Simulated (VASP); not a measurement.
# Sr (Fm-3m) in VASP: further runs

The runs below take Sr through single point, with PBEsol.

All numbers are computed with VASP 6.6.1; they aren't measurements. Logs are shortened: lines on timing, memory, paths and dates and some standing lists are left out, and cuts for length are marked.

## 1. The cell of the first run

The structure is cubic, space group Fm-3m (No. 225). Conventional cell: a = 6.085 Å, b = 6.085 Å, c = 6.085 Å, α = 90.00°, β = 90.00°, γ = 90.00°. Within 5.6 Å of Sr (site symmetry m-3m) lie 12 Sr at 4.30 Å.

## 2. Single point, PBEsol, non-collinear spin, zero start, spin-orbit coupling

The input, POSCAR:

```
Sr
1.0
    0.0000000000      3.0423500000      3.0423500000
    3.0423500000      0.0000000000      3.0423500000
    3.0423500000      3.0423500000      0.0000000000
Sr
1
Direct
    0.0000000000      0.0000000000      0.0000000000
```

The input, INCAR.step1:

```
SYSTEM = Sr
PREC = Accurate
ENCUT = 520
EDIFF = 1E-6
ISMEAR = 1
SIGMA = 0.025
LREAL = .False.
LASPH = .True.
NELM = 150
ALGO = Normal
ISIF = 2
LWAVE = .False.
LCHARG = .True.
MAGMOM = 0 0 0
LSORBIT = .True.
GGA_COMPAT = .False.
LORBMOM = .True.
GGA = PS
NBANDS = 21
```

The input, KPOINTS.step1:

```
Automatic mesh
0
Gamma
  8 8 8
  0 0 0
```

The input, INCAR.step2:

```
SYSTEM = Sr
PREC = Accurate
ENCUT = 520
EDIFF = 1E-6
ISMEAR = -5
SIGMA = 0.025
LREAL = .False.
LASPH = .True.
NELM = 150
ALGO = Normal
ISIF = 2
LWAVE = .False.
LCHARG = .False.
MAGMOM = 0 0 0
LORBIT = 11
LSORBIT = .True.
GGA_COMPAT = .False.
LORBMOM = .True.
GGA = PS
NBANDS = 21
NEDOS = 2001
ICHARG = 11
```

The input, KPOINTS.step2:

```
Automatic mesh
0
Gamma
  12 12 12
  0 0 0
```

Potentials or basis: VASP PAW PBE potentials, release 64 (Sr_sv).

Command:

```
cat potpaw_PBE.64/Sr_sv/POTCAR > POTCAR
cp INCAR.step1 INCAR
cp KPOINTS.step1 KPOINTS
mpirun -np 1 vasp_ncl > vasp.out
cp INCAR.step2 INCAR
cp KPOINTS.step2 KPOINTS
mpirun -np 1 vasp_ncl > vasp.out
```

OUTCAR:

```text
SYSTEM = Sr
   PREC = Accurate
   ENCUT = 520
   EDIFF = 1E-6
   ISMEAR = -5
   LREAL = .False.
   LASPH = .True.
   NELM = 150
   ISIF = 2
   LORBIT = 11
   LSORBIT = .True.
   GGA = PS
   ICHARG = 11

 ion  position               nearest neighbor table
   1  0.000  0.000  0.000-

  LATTYP: Found a face centered cubic cell.
 ALAT       =     6.0847000000

  Lattice vectors:

 A1 = (   0.0000000000,   3.0423500000,   3.0423500000)
 A2 = (   3.0423500000,   0.0000000000,   3.0423500000)
 A3 = (   3.0423500000,   3.0423500000,   0.0000000000)

Analysis of symmetry for initial positions (statically):
=====================================================================
 Subroutine PRICEL returns:
 Original cell was already a primitive cell.

 Routine SETGRP: Setting up the symmetry group for a
 face centered cubic supercell.

 Subroutine GETGRP returns: Found 48 space group operations
 (whereof 48 operations were pure point group operations)
 out of a pool of 48 trial point group operations.

The static configuration has the point symmetry O_h .

Analysis of symmetry for dynamics (positions and initial velocities):
=====================================================================
 Subroutine PRICEL returns:
 Original cell was already a primitive cell.

 Routine SETGRP: Setting up the symmetry group for a
 face centered cubic supercell.

 Subroutine GETGRP returns: Found 48 space group operations
 (whereof 48 operations were pure point group operations)
 out of a pool of 48 trial point group operations.

The dynamic configuration has the point symmetry O_h .

Analysis of structural, dynamic, and magnetic symmetry:
=====================================================================
 Subroutine PRICEL returns:
 Original cell was already a primitive cell.

 Routine SETGRP: Setting up the symmetry group for a
 face centered cubic supercell.

 Subroutine GETGRP returns: Found 48 space group operations
 (whereof 48 operations were pure point group operations)
 out of a pool of 48 trial point group operations.

The overall configuration has the point symmetry O_h .

 Subroutine INISYM returns: Found 48 space group operations
 (whereof 48 operations are pure point group operations),
 and found     1 'primitive' translations

----------------------------------------------------------------------------------------

                                     Primitive cell

  volume of cell :      56.3193

  direct lattice vectors                    reciprocal lattice vectors
     0.000000000  3.042350000  3.042350000    -0.164346640  0.164346640  0.164346640
     3.042350000  0.000000000  3.042350000     0.164346640 -0.164346640  0.164346640
     3.042350000  3.042350000  0.000000000     0.164346640  0.164346640 -0.164346640

  length of vectors
     4.302532631  4.302532631  4.302532631     0.284656730  0.284656730  0.284656730

  position of ions in fractional coordinates (direct lattice)
     0.000000000  0.000000000  0.000000000

  ion indices of the primitive-cell ions
   primitive index   ion index
                 1           1

----------------------------------------------------------------------------------------

 KPOINTS: Automatic mesh

Automatic generation of k-mesh.
 Grid dimensions read from file:
 generate k-points for:   12   12   12

 Generating k-lattice:

  Cartesian coordinates                     Fractional coordinates (reciprocal lattice)
    -0.013695553  0.013695553  0.013695553     0.083333333  0.000000000  0.000000000
     0.013695553 -0.013695553  0.013695553     0.000000000  0.083333333  0.000000000
     0.013695553  0.013695553 -0.013695553     0.000000000  0.000000000  0.083333333

  Length of vectors
     0.023721394  0.023721394  0.023721394

  Shift w.r.t. Gamma in fractional coordinates (k-lattice)
[... 46 lines left out ...]
   ISTART =      0    job   : 0-new  1-cont  2-samecut
   ICHARG =     11    charge: 1-file 2-atom 10-const
   ISPIN  =      1    spin polarized calculation?
   LNONCOLLINEAR =      T non collinear calculations
   LSORBIT =      T    spin-orbit coupling
   LASPH  =      T    aspherical Exc in radial PAW
   ENCUT  =  520.0 eV  38.22 Ry    6.18 a.u.   8.00  8.00  8.00*2*pi/ulx,y,z
   NELM   =    150;   NELMIN=  2; NELMDL=  0     # of ELM steps
   EDIFF  = 0.1E-05   stopping-criterion for ELM
   LREAL  =      F    real-space projection
   EDIFFG = 0.1E-04   stopping-criterion for IOM
   NSW    =      0    number of steps for IOM
   IBRION =     -1    ionic relax: 0-MD 1-quasi-New 2-CG
   NFREE  =      0    steps in history (QN), initial steepest desc. (CG)
   ISIF   =      2    stress and relaxation
   ISYM   =      2    0-nonsym 1-usesym 2-fastsym
   POTIM  = 0.5000    time-step for ionic-motion
   TEBEG  =    0.0;   TEEND  =   0.0 temperature during run
   PSTRESS=    0.0 pullay stress
   NELECT =      10.0000    total number of electrons
   NUPDOWN=      -1.0000    fix difference up-down
   EMIN   =  10.00;   EMAX   =-10.00  energy-range for DOS
   EFERMI =   0.00;   METHOD = LEGACY
   ISMEAR =    -5;   SIGMA  =   0.03  broadening in eV -4-tet -1-fermi 0-gaus
   EFERMI_NEDOS =   21; number of points for ismear=-14 and -15
   IALGO  =     38    algorithm
   IMIX   =      4    mixing-type and parameters
     AMIX     =   0.40;   BMIX     =  1.00
     AMIX_MAG =   1.60;   BMIX_MAG =  1.00
  volume/ion in A,a.u.               =      56.32       380.06
  Fermi-wavevector in a.u.,A,eV,Ry     =   0.920144  1.738819 11.519569  0.846664
  Thomas-Fermi vector in A             =   2.045416
   LORBIT       =     11    0 simple, 1 ext, 2 COOP (PROOUT), +10 PAW based schemes
   GGA     = PS    functional components
   LHFCALC =     F    Hartree Fock is set to
   AEXX    =    0.0000 exact exchange contribution
   IVDW    =     0    specifies the selected vdW correction
   LEPSILON=     F    determine dielectric tensor
   LRPA    =     F    only Hartree local field effects (RPA)
 Fermi weights with tetrahedron method with Bloechl corrections
  energy-cutoff  :      520.00
  volume of cell :       56.32
 maximum number of plane-waves:      3080

 number of electron      10.0000000 magnetization       0.0000000      0.0000000     -0.0000000

 Free energy of the ion-electron system (eV)
  ---------------------------------------------------
  ext. energy  EPLUGINS =         0.00000000
  ---------------------------------------------------
  free energy    TOTEN  =        -1.91452024 eV

  energy without entropy =       -1.91452024  energy(sigma->0) =       -1.91452024

 E-fermi :   1.4546     XC(G=0):  -7.3580

 val. band max:        1.5020269904   @ k =  -0.2500   0.5000   0.2500
 cond. band min:       1.4260831191   @ k =  -0.4167   0.2500   0.0000
 fundamental gap:     -0.0759438713
 Fermi energy:         1.4546299004

 k-point     1 :       0.0000    0.0000    0.0000
  band No.  band energies     occupation
      1     -35.1644      1.00000
      2     -35.1644      1.00000
      3     -17.8492      1.00000
      4     -17.8492      1.00000
      5     -16.7017      1.00000
      6     -16.7017      1.00000
[... 565 lines left out ...]
     20       6.1057      0.00000
     21       6.7701      0.00000

 [... further k-points ...]

------------------------ aborting loop because EDIFF is reached ----------------------------------------

  FORCE on cell =-STRESS in cart. coord.  units (eV):
  Direction    XX          YY          ZZ          XY          YZ          ZX
  --------------------------------------------------------------------------------------
  -------------------------------------------------------------------------------------
  Total       -0.3249031     -0.3249031     -0.3249031      0.0000000     -0.0000000      0.0000000
  in kB       -9.2428705     -9.2428705     -9.2428705      0.0000000     -0.0000000      0.0000000
  external PRESSURE =      -9.2428705 kB  Pullay stress =       0.0000000 kB

 VOLUME and BASIS-vectors are now :
 -----------------------------------------------------------------------------
  energy-cutoff  :      520.00
  volume of cell :       56.32
      direct lattice vectors                 reciprocal lattice vectors
     0.000000000  3.042350000  3.042350000    -0.164346640  0.164346640  0.164346640
     3.042350000  0.000000000  3.042350000     0.164346640 -0.164346640  0.164346640
     3.042350000  3.042350000  0.000000000     0.164346640  0.164346640 -0.164346640

 POSITION                                       TOTAL-FORCE (eV/Angst)
 -----------------------------------------------------------------------------------
      0.00000      0.00000      0.00000         0.000000      0.000000     -0.000000
 -----------------------------------------------------------------------------------
    total drift:                                0.000000      0.000000      0.000000

  FREE ENERGIE OF THE ION-ELECTRON SYSTEM (eV)
  ---------------------------------------------------
  free  energy   TOTEN  =        -1.9145202361 eV

  energy  without entropy=       -1.9145202361  energy(sigma->0) =       -1.91452024

 orbital moment (x)

 # of ion     p       d       tot
 ----------------------------------------
  1        -0.000   0.000   0.000
 ----------------------------------------
           -0.000   0.000   0.000

 orbital moment (y)

 # of ion     p       d       tot
 ----------------------------------------
  1        -0.000   0.000  -0.000
 ----------------------------------------
           -0.000   0.000  -0.000

 orbital moment (z)

 # of ion     p       d       tot
 ----------------------------------------
  1         0.000  -0.000  -0.000
 ----------------------------------------
            0.000  -0.000  -0.000

 Spin-Orbit-Coupling matrix elements

 Ion:    1  E_soc:     -0.1790192
 l=   1
     0.0000000    -0.0298481    -0.0298481
    -0.0298481     0.0000000    -0.0298481
    -0.0298481    -0.0298481     0.0000000
 l=   2
     0.0000000     0.0000060     0.0000000     0.0000060     0.0000056
     0.0000060     0.0000000     0.0000042     0.0000060     0.0000014
     0.0000000     0.0000042     0.0000000     0.0000042     0.0000000
     0.0000060     0.0000060     0.0000042     0.0000000     0.0000014
     0.0000056     0.0000014     0.0000000     0.0000014     0.0000000
 l=   3
     0.0000000     0.0000000     0.0000000     0.0000000     0.0000000     0.0000000     0.0000000
     0.0000000     0.0000000     0.0000000     0.0000000     0.0000000     0.0000000     0.0000000
     0.0000000     0.0000000     0.0000000     0.0000000     0.0000000     0.0000000     0.0000000
     0.0000000     0.0000000     0.0000000     0.0000000     0.0000000     0.0000000     0.0000000
     0.0000000     0.0000000     0.0000000     0.0000000     0.0000000     0.0000000     0.0000000
     0.0000000     0.0000000     0.0000000     0.0000000     0.0000000     0.0000000     0.0000000
     0.0000000     0.0000000     0.0000000     0.0000000     0.0000000     0.0000000     0.0000000

 total charge

# of ion       s       p       d       tot
------------------------------------------
    1        2.064   5.703   0.130   7.897

 magnetization (x)

# of ion       s       p       d       tot
------------------------------------------
    1       -0.000   0.000   0.000  -0.000

 magnetization (y)

# of ion       s       p       d       tot
------------------------------------------
    1        0.000   0.000   0.000   0.000

 magnetization (z)

# of ion       s       p       d       tot
------------------------------------------
    1        0.000   0.000   0.000   0.000
```

Wall time 2.3 min (1 thread of Intel Xeon Platinum 8259CL at 2.50GHz (Skylake/Cascade Lake), shared host); peak memory 0.36 GiB.

Results:

```
Net moment                                            : 0.00 μB per cell
Valence electrons inside the program's atomic spheres : Sr 7.90
```

Moments on the atoms (μB; x, y, z):
```
Sr  0.00 0.00 0.00
```

Caveat: the PAW data sets were made with another functional, which shifts forces and pressure a little.

## 3. Single point, PBEsol, non-collinear spin, zero start, spin-orbit coupling

POSCAR is that of step 2.

INCAR.step1, as its differences from that of step 2:

```diff
@@ -4,4 +4,4 @@
 EDIFF = 1E-6
-ISMEAR = 1
-SIGMA = 0.025
+ISMEAR = -5
+SIGMA = 0.05
 LREAL = .False.
```

KPOINTS.step1 is that of step 2.

INCAR.step2, as its differences from that of step 2:

```diff
@@ -5,3 +5,3 @@
 ISMEAR = -5
-SIGMA = 0.025
+SIGMA = 0.05
 LREAL = .False.
@@ -19,4 +19,3 @@
 GGA = PS
-NBANDS = 21
-NEDOS = 2001
+NEDOS = 1001
 ICHARG = 11
```

KPOINTS.step2 is that of step 2.

Potentials or basis: VASP PAW PBE potentials, release 64 (Sr_sv).

Command:

```
cat potpaw_PBE.64/Sr_sv/POTCAR > POTCAR
cp INCAR.step1 INCAR
cp KPOINTS.step1 KPOINTS
mpirun -np 1 vasp_ncl > vasp.out
cp INCAR.step2 INCAR
cp KPOINTS.step2 KPOINTS
mpirun -np 1 vasp_ncl > vasp.out
```

OUTCAR:

```text
SYSTEM = Sr
   PREC = Accurate
   ENCUT = 520
   EDIFF = 1E-6
   ISMEAR = -5
   LREAL = .False.
   LASPH = .True.
   NELM = 150
   ISIF = 2
   LORBIT = 11
   LSORBIT = .True.
   GGA = PS
   ICHARG = 11

 ion  position               nearest neighbor table
   1  0.000  0.000  0.000-

  LATTYP: Found a face centered cubic cell.
 ALAT       =     6.0847000000

  Lattice vectors:

 A1 = (   0.0000000000,   3.0423500000,   3.0423500000)
 A2 = (   3.0423500000,   0.0000000000,   3.0423500000)
 A3 = (   3.0423500000,   3.0423500000,   0.0000000000)

Analysis of symmetry for initial positions (statically):
=====================================================================
 Subroutine PRICEL returns:
[... 748 lines left out ...]
 ----------------------------------------
            0.000  -0.000  -0.000

 Spin-Orbit-Coupling matrix elements

 Ion:    1  E_soc:     -0.1790223
 l=   1
     0.0000000    -0.0298486    -0.0298486
    -0.0298486     0.0000000    -0.0298486
    -0.0298486    -0.0298486     0.0000000
 l=   2
     0.0000000     0.0000060     0.0000000     0.0000060     0.0000056
     0.0000060     0.0000000     0.0000042     0.0000060     0.0000014
     0.0000000     0.0000042     0.0000000     0.0000042     0.0000000
     0.0000060     0.0000060     0.0000042     0.0000000     0.0000014
     0.0000056     0.0000014     0.0000000     0.0000014     0.0000000
 l=   3
     0.0000000     0.0000000     0.0000000     0.0000000     0.0000000     0.0000000     0.0000000
     0.0000000     0.0000000     0.0000000     0.0000000     0.0000000     0.0000000     0.0000000
     0.0000000     0.0000000     0.0000000     0.0000000     0.0000000     0.0000000     0.0000000
     0.0000000     0.0000000     0.0000000     0.0000000     0.0000000     0.0000000     0.0000000
     0.0000000     0.0000000     0.0000000     0.0000000     0.0000000     0.0000000     0.0000000
     0.0000000     0.0000000     0.0000000     0.0000000     0.0000000     0.0000000     0.0000000
     0.0000000     0.0000000     0.0000000     0.0000000     0.0000000     0.0000000     0.0000000

 total charge

# of ion       s       p       d       tot
------------------------------------------
    1        2.064   5.703   0.130   7.897

 magnetization (x)

# of ion       s       p       d       tot
------------------------------------------
    1        0.000   0.000   0.000   0.000

 magnetization (y)

# of ion       s       p       d       tot
------------------------------------------
    1        0.000   0.000  -0.000   0.000

 magnetization (z)

# of ion       s       p       d       tot
------------------------------------------
    1        0.000   0.000  -0.000   0.000
```

Run time: 2.1 min. Hardware: 1 thread of Intel Xeon Platinum 8259CL at 2.50GHz (Skylake/Cascade Lake), shared host; peak memory 0.34 GiB.

What came out:

```
Net moment                                            : 0.00 μB per cell
Valence electrons inside the program's atomic spheres : Sr 7.90
```

Moments on the atoms (μB; x, y, z):
```
Sr  0.00 0.00 0.00
```

Caveat: the PAW data sets were made with another functional, which shifts forces and pressure a little.
